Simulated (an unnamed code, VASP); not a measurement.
Given: the input of a run of VASP 6.6.1 on Ga.

Contents of POSCAR:

```
Ga
1.0
    2.7164800000      0.0000000000      0.0000000000
    0.0000000000      2.7164800000      0.0000000000
    0.0000000000      0.0000000000      2.7164800000
Ga
1
Direct
    0.0000000000      0.0000000000      0.0000000000
```

File INCAR.step1:

```
SYSTEM = Ga
ALGO = Normal
EDIFF = 1E-5
ENCUT = 520
GGA = PE
ISIF = 2
ISMEAR = -1
LASPH = .TRUE.
LREAL = .FALSE.
LWAVE = .TRUE.
NBANDS = 12
NELM = 80
PREC = Accurate
SIGMA = 0.05
```

Contents of INCAR.step2:

```
SYSTEM = Ga
AEXX = 0.25
ALGO = Normal
EDIFF = 1E-6
ENCUT = 520
ISIF = 2
ISMEAR = -1
ISTART = 1
LASPH = .TRUE.
LCHARG = .TRUE.
LELF = .TRUE.
LHFCALC = .TRUE.
LMIXTAU = .TRUE.
LREAL = .FALSE.
LVHAR = .TRUE.
LWAVE = .FALSE.
METAGGA = R2SCAN
NBANDS = 12
NELM = 80
PREC = Accurate
PRECFOCK = Normal
SIGMA = 0.05
```

The input KPOINTS:

```
k-points
0
G
  5 5 5
  0 0 0
```

Potentials or basis: VASP PAW PBE potentials, release 64 (Ga_d).

Launch:

```bash
$ cat potpaw_PBE.64/Ga_d/POTCAR > POTCAR
$ cp INCAR.step1 INCAR
$ mpirun -np 1 vasp_std > vasp.out
$ cp INCAR.step2 INCAR
$ mpirun -np 1 vasp_std > vasp.out
```

**Question.** Set up the same calculation for the unnamed code. Potentials there: unnamed-code PAW.

**Answer.** As run (the cutoff follows the program's own potentials):

The input input:

```
crystal:
  lattice:
    - [2.71648, 0.0, 0.0]
    - [0.0, 2.71648, 0.0]
    - [0.0, 0.0, 2.71648]
  atoms:
    - { symbol: Ga, position: [0.0, 0.0, 0.0] }
hamiltonian:
  xc: r2scan0
  pseudopotentials: { kind: paw }
kpoints:
  mp_grid: { grid: [5, 5, 5] }
scf:
  occupations: { method: fermi_dirac, width: 0.05 }
output:
  forces: true
  stress: true
  eigenvalues: true
```

Both were run:

|  | VASP | unnamed code | unnamed code less VASP |
| --- | --- | --- | --- |
| gap on the k mesh at the Fermi level (eV) | none | none | - |
| pressure (GPa) | -3.1 | -3.1 | +0.04 |

VASP's potentials were made for PBE, not for r2SCAN0. A gap of «none» marks a metal or a gap that the smearing closes.

The k mesh is coarse, so the values compare programs but aren't converged.

How long it took:

- unnamed code: 6 s of wall time on 1 NVIDIA H100 GPU, with 2 threads of an AMD EPYC 7R13 (Zen 3).

Each run was timed once on a shared host, so it is rough. A time includes anything else that the run computed. The unnamed code was a development build.
